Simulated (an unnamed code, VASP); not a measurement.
**Two plane-wave programs on TiS2**

```xyz
3
Lattice="3.4569 0.0000 0.0000 -1.7285 2.9938 0.0000 0.0000 0.0000 5.7699" Properties=species:S:1:pos:R:3 pbc="T T T"
Ti    0.0000    0.0000    0.0000
S     0.0000    1.9958    1.4425
S     1.7285    0.9979    4.3275
```

Change from the starting cell: volume scaled by 1.04, PAW files.

Alike in both runs: task electric field gradients; functional PBE; k mesh 14 × 14 × 7; occupations fermi-dirac, width 0.05 eV; no spin polarisation.

|  | VASP | unnamed code |
| --- | --- | --- |
| version | VASP 6.6.1 | unnamed code |
| potentials or method | VASP PAW PBE potentials, release 64 (Ti_sv, S) | PAW with the unnamed code's default frozen-core files, scalar-relativistic |
| plane-wave cutoff (eV) | 400 | 420 |
| valence electrons in the cell | 24 | 24 |

|  | VASP | unnamed code | unnamed code less VASP |
| --- | --- | --- | --- |
| pressure (GPa) | -3.3 | -3.1 | +0.16 |
| traceless stress, the component that is largest in VASP (GPa) | 0.69 | 0.64 | -0.047 |
| rms of the force components (eV/Å) | 0.251 | 0.258 | +0.0069 |
| size of Vzz on the site where it differs most (V/Å²) | 17.7 | 18.4 | +0.77 |

Atom by atom the forces differ by 0.007 eV/Å (rms over components).

How long it took:

- unnamed code: 7.6 s of wall time on 1 thread of an Arm Neoverse V2, started by `dft run input.yaml --threads 1 --pin off --max-ram 6144MiB --backend cpu --events-out ev --progress --plain --runs-dir out`.

Each time is that of a single run on a host shared with other jobs, which can slow it. A time includes anything else that the run computed. The unnamed code was a development build. These times show the scale of the cost.
